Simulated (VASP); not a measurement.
Set up this calculation in VASP 6.6.1, as the native input.

- Task: single point
- Functional: LDA
- Potentials or basis: VASP PAW LDA potentials, release 64 (Ba_sv, Ti_sv, O)
- Cutoff: 600 eV
- k mesh: 6 × 6 × 6
- Occupations: gaussian, width 0.02 eV
- Spin: no spin polarisation
- Dipole correction: no
- Further INCAR settings: ALGO = Normal; EDIFF = 1e-06; NBANDS = 28

The structure of BaTiO3 lies in POSCAR:

```
BaTiO3
1.0
    2.7328435566      1.5778079630      2.2309419514
   -2.7328435566      1.5778079630      2.2309419514
    0.0000000000     -3.1556159260      2.2309419514
Ba Ti O
1 1 3
Direct
   -0.0042010712     -0.0042010712     -0.0042010712
    0.4959130308      0.4959130308      0.4959130308
    0.4956665880      0.4956665880      0.9956548641
    0.4956665880      0.9956548641      0.4956665880
    0.9956548641      0.4956665880      0.4956665880
```

The input as run:

INCAR

```
SYSTEM = BaTiO3
PREC     = Accurate       ! precision mode
ENCUT    = 600            ! plane-wave cutoff, eV
EDIFF    = 1E-6           ! SCF threshold, eV
ISMEAR   = 0              ! smearing method
SIGMA    = 0.02           ! smearing width, eV
LREAL    = .False.        ! projectors in reciprocal space
LASPH    = .True.         ! aspherical terms in the spheres
NELM     = 120            ! most SCF steps
ALGO     = Normal         ! electronic algorithm
ISIF     = 2              ! what is computed and relaxed
LWAVE    = .False.        ! write WAVECAR
LCHARG   = .False.        ! write CHGCAR
GGA      = CA             ! functional
NBANDS   = 28             ! bands
GGA_COMPAT= .False.
```

KPOINTS

```
Automatic mesh
0
Gamma
  6 6 6
  0 0 0
```

Potentials or basis: VASP PAW LDA potentials, release 64 (Ba_sv, Ti_sv, O).

The run is started by

```bash
$ cat potpaw_LDA.64/Ba_sv/POTCAR potpaw_LDA.64/Ti_sv/POTCAR potpaw_LDA.64/O/POTCAR > POTCAR
$ mpirun -np 1 vasp_std > vasp.out
```

It gave:

```
Pressure               : 14.7 GPa
Band gap on the k mesh : 1.84 eV (least direct gap 1.86 eV)
```

Caveat: the cell stands under pressure; spin-orbit coupling is left out, which moves the levels of the heavy elements.

It took 38 s on 1 thread of Intel Xeon 8481C, on a shared host, peak memory 0.2 GiB.
